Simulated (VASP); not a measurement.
# Mg (R-3m) in VASP: further runs

The runs below take Mg through single point, with PBE.

Everything below comes from runs of VASP 6.6.1. Logs are shortened: lines on timing, memory, paths and dates and some standing lists are left out, and cuts for length are marked.

## Step 1: The cell of the first run

Symmetry: R-3m, No. 166, trigonal system. The conventional cell has a = 3.120 Å, b = 3.120 Å, c = 22.628 Å, α = 90.00°, β = 90.00°, γ = 120.00°. Within 4.1 Å of Mg (site symmetry 3m) lie 12 Mg at 3.08 to 3.12 Å. Within 4.1 Å of Mg (site symmetry -3m) lie 12 Mg at 3.10 to 3.12 Å.

## Step 2: Single point, PBE

File INCAR:

```
SYSTEM = Mg
ALGO = Fast ; EDIFF = 1E-6
ENCUT = 520 ; GGA = PE
ISIF = 2 ; ISMEAR = -1
LASPH = .TRUE. ; LCHARG = .TRUE.
LELF = .TRUE. ; LREAL = .FALSE.
LVHAR = .TRUE. ; LWAVE = .FALSE.
NBANDS = 10 ; NELM = 80
PREC = Accurate ; SIGMA = 0.05
```

File KPOINTS:

```
k-points
0
G
  10 10 10
  0 0 0
```

File POSCAR:

```
Mg
1.0
    1.5601812256      0.9007710507      7.5426928680
   -1.5601812256      0.9007710507      7.5426928680
    0.0000000000     -1.8015421012      7.5426928680
Mg
3
Direct
    0.7780644100      0.7780644100      0.7780644100
    0.2219355900      0.2219355900      0.2219355900
    0.0000000000      0.0000000000      0.0000000000
```

Potentials or basis: VASP PAW PBE potentials, release 64 (Mg).

Started as:

```bash
$ cat potpaw_PBE.64/Mg/POTCAR > POTCAR
$ mpirun -np 1 vasp_std > vasp.out
```

OUTCAR:

```text
SYSTEM = Mg
   EDIFF = 1E-6
   ENCUT = 520
   GGA = PE
   ISIF = 2
   ISMEAR = -1
   LASPH = .TRUE.
   LREAL = .FALSE.
   NELM = 80
   PREC = Accurate

 ion  position               nearest neighbor table
   1  0.778  0.778  0.778-   2 3.08   2 3.08   2 3.08   3 3.10   3 3.10   3 3.10
   2  0.222  0.222  0.222-   1 3.08   1 3.08   1 3.08   3 3.10   3 3.10   3 3.10
   3  0.000  0.000  0.000-   1 3.10   1 3.10   2 3.10   2 3.10   1 3.10   2 3.10

  LATTYP: Found a trigonal (rhomboedric) cell.
 ALAT       =     7.7548545856
 COS(alpha) =     0.9190470325

  Lattice vectors:

 A1 = (   1.5601812256,   0.9007710507,   7.5426928680)
 A2 = (  -1.5601812256,   0.9007710507,   7.5426928680)
 A3 = (   0.0000000000,  -1.8015421012,   7.5426928680)

Analysis of symmetry for initial positions (statically):
=====================================================================
 Subroutine PRICEL returns:
 Original cell was already a primitive cell.

 Routine SETGRP: Setting up the symmetry group for a
 trigonal (rhombohedral) supercell.

 Subroutine GETGRP returns: Found 12 space group operations
 (whereof 12 operations were pure point group operations)
 out of a pool of 12 trial point group operations.

The static configuration has the point symmetry D_3d.

Analysis of symmetry for dynamics (positions and initial velocities):
=====================================================================
 Subroutine PRICEL returns:
 Original cell was already a primitive cell.

 Routine SETGRP: Setting up the symmetry group for a
 trigonal (rhombohedral) supercell.

 Subroutine GETGRP returns: Found 12 space group operations
 (whereof 12 operations were pure point group operations)
 out of a pool of 12 trial point group operations.

The dynamic configuration has the point symmetry D_3d.

 Subroutine INISYM returns: Found 12 space group operations
 (whereof 12 operations are pure point group operations),
 and found     1 'primitive' translations

----------------------------------------------------------------------------------------

                                     Primitive cell

  volume of cell :      63.6015

  direct lattice vectors                    reciprocal lattice vectors
     1.560181226  0.900771051  7.542692868     0.320475591  0.185026669  0.044192882
    -1.560181226  0.900771051  7.542692868    -0.320475591  0.185026669  0.044192882
     0.000000000 -1.801542101  7.542692868     0.000000000 -0.370053337  0.044192882

  length of vectors
[... 93 lines left out ...]
   TEBEG  =    0.0;   TEEND  =   0.0 temperature during run
   PSTRESS=    0.0 pullay stress
   NELECT =       6.0000    total number of electrons
   NUPDOWN=      -1.0000    fix difference up-down
   EMIN   =  10.00;   EMAX   =-10.00  energy-range for DOS
   EFERMI =   0.00;   METHOD = LEGACY
   ISMEAR =    -1;   SIGMA  =   0.05  broadening in eV -4-tet -1-fermi 0-gaus
   EFERMI_NEDOS =   21; number of points for ismear=-14 and -15
   IALGO  =     68    algorithm
   IMIX   =      4    mixing-type and parameters
     AMIX     =   0.40;   BMIX     =  1.00
     AMIX_MAG =   1.60;   BMIX_MAG =  1.00
  volume/ion in A,a.u.               =      21.20       143.07
  Fermi-wavevector in a.u.,A,eV,Ry     =   0.745252  1.408321  7.556673  0.555400
  Thomas-Fermi vector in A             =   1.840795
   LORBIT       =      0    0 simple, 1 ext, 2 COOP (PROOUT), +10 PAW based schemes
   GGA     = PE    functional components
   LHFCALC =     F    Hartree Fock is set to
   AEXX    =    0.0000 exact exchange contribution
   IVDW    =     0    specifies the selected vdW correction
   LEPSILON=     F    determine dielectric tensor
   LRPA    =     F    only Hartree local field effects (RPA)
 non-spin polarized calculation
 RMM-DIIS sequential band-by-band and
  energy-cutoff  :      520.00
  volume of cell :       63.60
 maximum number of plane-waves:      1730
 NGX is ok and might be reduce to    60

 number of electron       6.0000000 magnetization

 Free energy of the ion-electron system (eV)
  ---------------------------------------------------
  ext. energy  EPLUGINS =         0.00000000
  ---------------------------------------------------
  free energy    TOTEN  =        -4.45349032 eV

  energy without entropy =       -4.44108715  energy(sigma->0) =       -4.44728874

 E-fermi :   3.1020     XC(G=0):  -8.7407

 val. band max:        3.0989726744   @ k =  -0.2000   0.5000   0.1000
 cond. band min:       3.1208481573   @ k =  -0.2000   0.5000   0.2000
 fundamental gap:      0.0218754829
 Fermi energy:         3.1020097964

 k-point     1 :       0.0000    0.0000    0.0000
  band No.  band energies     occupation
      1      -4.2195      2.00000
      2      -1.6138      2.00000
      3      -1.5948      2.00000
      4       5.9135      0.00000
      5       5.9180      0.00000
      6      14.6133      0.00000
      7      14.6143      0.00000
      8      14.8136      0.00000
      9      14.8195      0.00000
     10      15.0031      0.00000
[... 287 lines left out ...]
 k-point    24 :       0.4000    0.3000    0.0000
  band No.  band energies     occupation
      1      -1.4314      2.00000
      2      -0.0739      2.00000
      3       2.2144      2.00000
      4       4.7414      0.00000
      5       5.0944      0.00000
      6       6.3238      0.00000
      7       8.1882      0.00000
      8       9.2767      0.00000
      9      10.0040      0.00000
     10      10.5329      0.00000

 [... further k-points ...]

------------------------ aborting loop because EDIFF is reached ----------------------------------------

  FORCE on cell =-STRESS in cart. coord.  units (eV):
  Direction    XX          YY          ZZ          XY          YZ          ZX
  --------------------------------------------------------------------------------------
  -------------------------------------------------------------------------------------
  Total        1.1293270      1.1293270      1.7514557      0.0000000      0.0000000      0.0000000
  in kB       28.4487476     28.4487476     44.1207210      0.0000000      0.0000000      0.0000000
  external PRESSURE =      33.6727387 kB  Pullay stress =       0.0000000 kB

 VOLUME and BASIS-vectors are now :
 -----------------------------------------------------------------------------
  energy-cutoff  :      520.00
  volume of cell :       63.60
      direct lattice vectors                 reciprocal lattice vectors
     1.560181226  0.900771051  7.542692868     0.320475591  0.185026669  0.044192882
    -1.560181226  0.900771051  7.542692868    -0.320475591  0.185026669  0.044192882
     0.000000000 -1.801542101  7.542692868     0.000000000 -0.370053337  0.044192882

 POSITION                                       TOTAL-FORCE (eV/Angst)
 -----------------------------------------------------------------------------------
      0.00000      0.00000     17.60610         0.000000     -0.000000     -0.021684
      0.00000      0.00000      5.02198         0.000000      0.000000      0.021684
      0.00000      0.00000      0.00000         0.000000      0.000000      0.000000
 -----------------------------------------------------------------------------------
    total drift:                                0.000000      0.000000     -0.000000

  FREE ENERGIE OF THE ION-ELECTRON SYSTEM (eV)
  ---------------------------------------------------
  free  energy   TOTEN  =        -4.4534903183 eV

  energy  without entropy=       -4.4410871529  energy(sigma->0) =       -4.44728874
```

Wall time 4.1 min (1 thread of Intel Xeon 8259CL, shared host); peak memory 0.49 GiB.

What came out:

| Property | Result |
| --- | --- |
| Free energy | -4.4535 eV |
| Pressure | 3.4 GPa |
| Largest force | 0.022 eV/Å |
| Band gap on the k mesh | zero (bands 3 and 4 overlap by 1.71 eV) |

Forces in eV/Å, atoms in the order of the input:
```
Mg   0.000  0.000 -0.022
Mg   0.000  0.000  0.022
Mg   0.000  0.000  0.000
```

Stress tensor (GPa, compression positive):
```
2.84 0.00 0.00
0.00 2.84 0.00
0.00 0.00 4.41
```

Levels at points of the mesh, in eV from the Fermi level:
```
           k point  band 1  band 2  band 3  band 4  band 5  band 6  band 7
(0.00, 0.00, 0.00)   -7.32   -4.72   -4.70    2.81    2.82   11.51   11.51
(0.50, 0.00, 0.00)   -2.28   -2.20   -0.93   -0.12    0.97    1.29    5.84
(0.50, 0.50, 0.00)   -2.08   -1.98   -1.48   -0.83    1.94    2.34    4.52
(0.50, 0.50, 0.50)   -6.67   -6.65   -1.81   -1.21    8.10    8.11   11.33
```

Caveat: the cell stands under pressure.

(Part 1 of 2 ends here.)

The gap in the log of VASP goes by the Fermi energy; the results here count the filled bands.